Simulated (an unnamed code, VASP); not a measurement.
## Two plane-wave programs on Ca

File INCAR:

```
SYSTEM = Ca
ALGO     = Normal         ! electronic algorithm
EDIFF    = 1E-6           ! SCF threshold, eV
ENCUT    = 520            ! plane-wave cutoff, eV
GGA      = PE             ! functional
ISIF     = 2              ! what is computed and relaxed
ISMEAR   = -1             ! smearing method
LASPH    = .TRUE.         ! aspherical terms in the spheres
LCHARG   = .FALSE.        ! write CHGCAR
LREAL    = .FALSE.        ! projectors in reciprocal space
LWAVE    = .FALSE.        ! write WAVECAR
NBANDS   = 17             ! bands
NELM     = 60             ! most SCF steps
PREC     = Accurate       ! precision mode
SIGMA    = 0.08           ! smearing width, eV
```

The input KPOINTS:

```
k-points
0
G
  10 10 10
  0 0 0
```

File POSCAR:

```
Ca
1.0
    0.0000000000      3.9583380665      3.9583380665
    3.9583380665      0.0000000000      3.9583380665
    3.9583380665      3.9583380665      0.0000000000
Ca
2
Direct
   -0.1250000000     -0.1250000000     -0.1250000000
    0.1250000000      0.1250000000      0.1250000000
```

Input for the unnamed code:

```yaml
crystal:
  lattice:
    - [0.0, 3.9583380665, 3.9583380665]
    - [3.9583380665, 0.0, 3.9583380665]
    - [3.9583380665, 3.9583380665, 0.0]
  atoms:
    - { symbol: Ca, position: [-0.125, -0.125, -0.125] }
    - { symbol: Ca, position: [0.125, 0.125, 0.125] }
kpoints:
  mp_grid: { grid: [10, 10, 10] }
scf:
  occupations: { method: fermi_dirac, width: 0.08 }
hamiltonian:
  xc: pbe
  pseudopotentials: { kind: paw }
output:
  forces: true
  stress: true
  eigenvalues: true
  populations: true
```

Change from the starting cell: volume scaled by 0.78, PAW files.

Alike in both runs: task single point; functional PBE; k mesh 10 × 10 × 10; occupations fermi-dirac, width 0.08 eV; no spin polarisation.

```csv
,VASP,unnamed code
version,VASP 6.6.1,unnamed code
potentials or method,"VASP PAW PBE potentials, release 64 (Ca_sv)","PAW with the unnamed code's default frozen-core files, scalar-relativistic"
plane-wave cutoff (eV),520,420
valence electrons in the cell,20,20
```

```csv
,VASP,unnamed code,unnamed code less VASP
pressure (GPa),1.4,1.4,0.00
```

With one functional, cell and mesh, what is left measures potentials, basis and numerics.

Cost of the runs:

|  | unnamed code | VASP |
| --- | --- | --- |
| wall time | 5 s | not given |
| run on | 1 thread | 1 core |
| processor | Arm Neoverse V1 | Intel Xeon 8259CL |
| launch command | `dft run input.yaml --threads 1 --pin off --max-ram 2048MiB --backend cpu --events-out ev --progress --plain --runs-dir out` | `mpirun -np 1 vasp_std > vasp.out` |

Each time is that of a single run on a host shared with other jobs, which can slow it. A time includes anything else that the run computed. The unnamed code was a development build.
